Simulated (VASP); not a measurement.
Set up this calculation in VASP 6.6.1, as the native input.

| Property | Result |
| --- | --- |
| Task | relaxation of cell and atoms |
| Functional | revPBE |
| Potentials or basis | VASP PAW PBE potentials, release 64 (Ba_sv, Rb_sv) |
| Cutoff | 600 eV |
| k mesh | 6 × 6 × 6 |
| Occupations | fermi-dirac, width 0.05 eV |
| Spin | no spin polarisation |
| Dipole correction | no |
| Further INCAR settings | ALGO = Fast; EDIFF = 1e-06; IBRION = 2; EDIFFG = -0.01; NSW = 60; ISIF = 3 |

The structure of Rb3Ba lies in POSCAR:

```
Rb3Ba
1.0
   -3.3714590000      3.3714590000      7.3713480000
    3.3714590000     -3.3714590000      7.3713480000
    3.3714590000      3.3714590000     -7.3713480000
Ba Rb
1 3
Direct
    0.0000000000      0.0000000000      0.0000000000
    0.5000000000      0.5000000000      0.0000000000
    0.2500000000      0.7500000000      0.5000000000
    0.7500000000      0.2500000000      0.5000000000
```

These files were run (other wordings do the same):

INCAR

```
  ALGO = Fast
  EDIFF = 1E-6
  EDIFFG = -0.01
  ENCUT = 600
  GGA = RE
  IBRION = 2
  ISIF = 3
  ISMEAR = -1
  LASPH = True
  LCHARG = False
  LREAL = False
  LWAVE = False
  NELM = 60
  NSW = 60
  PREC = Accurate
  SIGMA = 0.05
```

KPOINTS

```
k-points
0
Gamma
  6 6 6
```

Potentials or basis: VASP PAW PBE potentials, release 64 (Ba_sv, Rb_sv).

Run with:

```console
$ cat potpaw_PBE.64/Ba_sv/POTCAR potpaw_PBE.64/Rb_sv/POTCAR > POTCAR
$ mpirun -np 1 vasp_std > vasp.out
```

Results of the run:

| Item | Value |
| --- | --- |
| Relaxed volume | 90.34 Å³/atom |
| Relaxed cell | a = 8.928 Å, b = 8.928 Å, c = 8.928 Å, α = 134.08°, β = 134.08°, γ = 66.96° |
| Space group after relaxing (to 0.1 Å) | I4/mmm (No. 139) |
| Energy gained by relaxing | 5.7 meV/atom |
| Ionic steps | 9 |
| Pressure after relaxing | 0.0 GPa |
| Band gap on the k mesh | zero (an odd number of electrons rules out a gap without spin polarisation) |

Caveat: the PAW data sets were made with another functional, which shifts forces and pressure a little; spin-orbit coupling is left out, which moves the levels of the heavy elements.

It took 38 min on 1 thread of Intel(R) Xeon(R) 6975P-C (Granite Rapids), on a shared host, peak memory 0.92 GiB.
